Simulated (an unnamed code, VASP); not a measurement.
## MnO in VASP and in the unnamed code

The input POSCAR:

```
MnO
1.0
    0.0000000000      2.2239077028      2.2239077028
    2.2239077028      0.0000000000      2.2239077028
    2.2239077028      2.2239077028      0.0000000000
Mn O
1 1
Direct
    0.0000000000      0.0000000000      0.0000000000
    0.5000000000      0.5000000000      0.5000000000
```

The input INCAR.step1:

```
SYSTEM = MnO
ALGO = Normal ; EDIFF = 1E-5
ENCUT = 600 ; GGA = PE
ISMEAR = -1 ; ISPIN = 2
KPAR = 4 ; LASPH = .True.
LCHARG = .False. ; LMAXMIX = 4
LORBIT = 11 ; LREAL = .False.
LWAVE = .True. ; MAGMOM = 4 0
NBANDS = 20 ; NELM = 150
PREC = Accurate ; SIGMA = 0.05
```

File INCAR.step2:

```
SYSTEM = MnO
AEXX = 1.0 ; AGGAC = 0.0
ALDAC = 0.0 ; ALGO = Normal
EDIFF = 1E-7 ; EDIFFG = -0.01
ENCUT = 600 ; GGA = PE
IBRION = 2 ; ISIF = 3
ISMEAR = -1 ; ISPIN = 2
ISTART = 1 ; KPAR = 4
LASPH = .True. ; LCHARG = .False.
LHFCALC = .True. ; LMAXMIX = 4
LORBIT = 11 ; LREAL = .False.
LWAVE = .False. ; MAGMOM = 4 0
NELM = 150 ; NSW = 60
PREC = Accurate ; PRECFOCK = Normal
SIGMA = 0.05
```

KPOINTS

```
k-points
0
Gamma
  5 5 5
  0 0 0
```

input.yaml

```yaml
crystal:
  lattice:
    - [0.0, 2.2239077028, 2.2239077028]
    - [2.2239077028, 0.0, 2.2239077028]
    - [2.2239077028, 2.2239077028, 0.0]
  atoms:
    - { symbol: Mn, position: [0.0, 0.0, 0.0], spin: 4.0 }
    - { symbol: O, position: [0.5, 0.5, 0.5] }
hamiltonian:
  xc: hf
  pseudopotentials: { kind: paw }
magnetization:
  spin_polarized: true
kpoints:
  mp_grid: { grid: [5, 5, 5] }
scf:
  occupations: { method: fermi_dirac, width: 0.05 }
output:
  forces: true
  stress: true
  write_density: true
  write_potential: true
  elf: true
  volumetric_format: npy
relax:
  f_tol: 0.01
  max_steps: 40
  cell: { stress_tol: 0.05 }
```

Alike in both runs: task relaxation of cell and atoms; functional HF; k mesh 5 × 5 × 5; occupations fermi-dirac, width 0.05 eV; collinear spin.

|  | VASP | unnamed code |
| --- | --- | --- |
| version | VASP 6.6.1 | unnamed code |
| potentials or method | VASP PAW PBE potentials, release 64 (Mn_pv, O) | unnamed-code PAW |
| plane-wave cutoff (eV) | 600 | 420 |
| valence electrons in the cell | 19 | 21 |

VASP gave:

| Quantity | Value |
| --- | --- |
| gap on the k mesh at the Fermi level, each at its own relaxed structure (eV) | 10.98 |
| net moment per atom (μB) | 2.50 |
| size of the moment on the site where the two differ most (μB) | 4.73 |
| relaxed volume (Å³/atom) | 11.55 |
| relaxed length of the cell vector where the two differ most in proportion (Å) | 3.197 |

Q: Which values does the unnamed code return?

A: gap on the k mesh at the Fermi level, each at its own relaxed structure (eV): 11.01; net moment per atom (μB): 2.50; size of the moment on the site where the two differ most (μB): 4.51; relaxed volume (Å³/atom): 11.50; relaxed length of the cell vector where the two differ most in proportion (Å): 3.193.

VASP's potentials were made for PBE, not for HF. Site moments also hang on the region over which each program counts them. VASP's potentials hold 19 valence electrons a cell and the unnamed code's 21, so a difference there can come from the potentials and not from the codes.

The k mesh is coarse, so the values compare programs but aren't converged. Noted on the unnamed code's run: the magnetic or orbital state may not be the lowest; Pulay correction over one GPa; odd divisions of the mesh miss points on the zone boundary, where band edges often lie, so the gap on the mesh can be too wide; the plane-wave basis is chosen anew once the cell has moved, so the energies of steps on either side of that aren't comparable.

Time and hardware:

|  | VASP | unnamed code |
| --- | --- | --- |
| wall time | not given | 63 s |
| run on | 4 cores (one MPI rank each) | 2 threads |
| processor | virtual AMD Turin | Arm Neoverse V2 |
| launch command | `mpirun -np 4 vasp_std > vasp.out` | `dft run input.yaml --threads 2 --pin off --max-ram 5632MiB --backend cpu --events-out ev --progress --plain --runs-dir out` |

Each run was timed once on a shared host, so it is rough. The unnamed code's time covers its whole relaxation, of 5 steps. The unnamed code was a development build. These times show the scale of the cost.
